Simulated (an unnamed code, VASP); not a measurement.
## Ag in VASP and in the unnamed code

Contents of INCAR:

```
PREC     = Accurate       # precision mode
ENCUT    = 600            # plane-wave cutoff, eV
EDIFF    = 1E-7           # SCF threshold, eV
ISMEAR   = 0              # smearing method
SIGMA    = 0.1            # smearing width, eV
LREAL    = F              # projectors in reciprocal space
LASPH    = T              # aspherical terms in the spheres
NELM     = 80             # most SCF steps
ALGO     = Fast           # electronic algorithm
ISIF     = 3              # what is computed and relaxed
LWAVE    = F              # write WAVECAR
LCHARG   = F              # write CHGCAR
GGA      = PE             # functional
IBRION   = 2              # ionic algorithm
NSW      = 90             # ionic steps
EDIFFG   = -0.04          # ionic threshold
```

File KPOINTS:

```
Automatic mesh
0
Gamma
  4 4 6
```

File POSCAR:

```
Ag
1.0
    5.2374008988      0.0000000000      0.0000000000
    2.0912233834      4.9579411552      0.0000000000
   -1.7377043604      0.3998358730      3.4124928654
Ag
4
Direct
    0.4795364818      0.6949442147      0.3983005289
    0.2225240285      0.3517097181      0.5028581707
    0.7566711190      0.1403208300      0.2118022165
    0.9782763426      0.5508210738      0.9098861742
```

Input for the unnamed code:

```yaml
crystal:
  lattice:
    - [5.2374008988, 0.0, 0.0]
    - [2.0912233834, 4.9579411552, 0.0]
    - [-1.7377043604, 0.399835873, 3.4124928654]
  atoms:
    - { symbol: Ag, position: [0.4795364818, 0.6949442147, 0.3983005289] }
    - { symbol: Ag, position: [0.2225240285, 0.3517097181, 0.5028581707] }
    - { symbol: Ag, position: [0.756671119, 0.14032083, 0.2118022165] }
    - { symbol: Ag, position: [0.9782763426, 0.5508210738, 0.9098861742] }
basis:
  ecutwfc: 420
kpoints:
  mp_grid: { grid: [4, 4, 6] }
hamiltonian:
  xc: pbe
scf:
  occupations: { method: gaussian, width: 0.1 }
  lower_state_search: "off"
output:
  forces: true
  stress: true
  eigenvalues: true
relax:
  adjacent_minimum: "off"
  f_tol: 0.04
  max_steps: 70
  cell: { stress_tol: 0.4 }
```

Alike in both runs: task relaxation of cell and atoms; functional PBE; k mesh 4 × 4 × 6; occupations gaussian, width 0.1 eV; no spin polarisation.

```csv
,VASP,unnamed code
version,VASP 6.6.1,unnamed code
potentials or method,"VASP PAW PBE potentials, release 64 (Ag), cutoff 600 eV","scalar-relativistic, plane waves, PAW"
valence electrons in the cell,44,76
```

```tsv
	VASP	unnamed code	unnamed code less VASP
gap on the k mesh at the Fermi level, each at its own relaxed structure (eV)	none	none	-
relaxed volume (Å³/atom)	17.75	17.81	+0.051
relaxed length of the cell vector where the two differ most in proportion (Å)	4.191	4.173	-0.0174
```

A gap of «none» marks a metal or a gap that the smearing closes. VASP's potentials hold 44 valence electrons a cell and the unnamed code's 76, so a difference there can come from the potentials and not from the codes.

The k mesh is coarse, so the values compare programs but aren't converged. Noted on VASP's run: the volume moved by over 15 %.
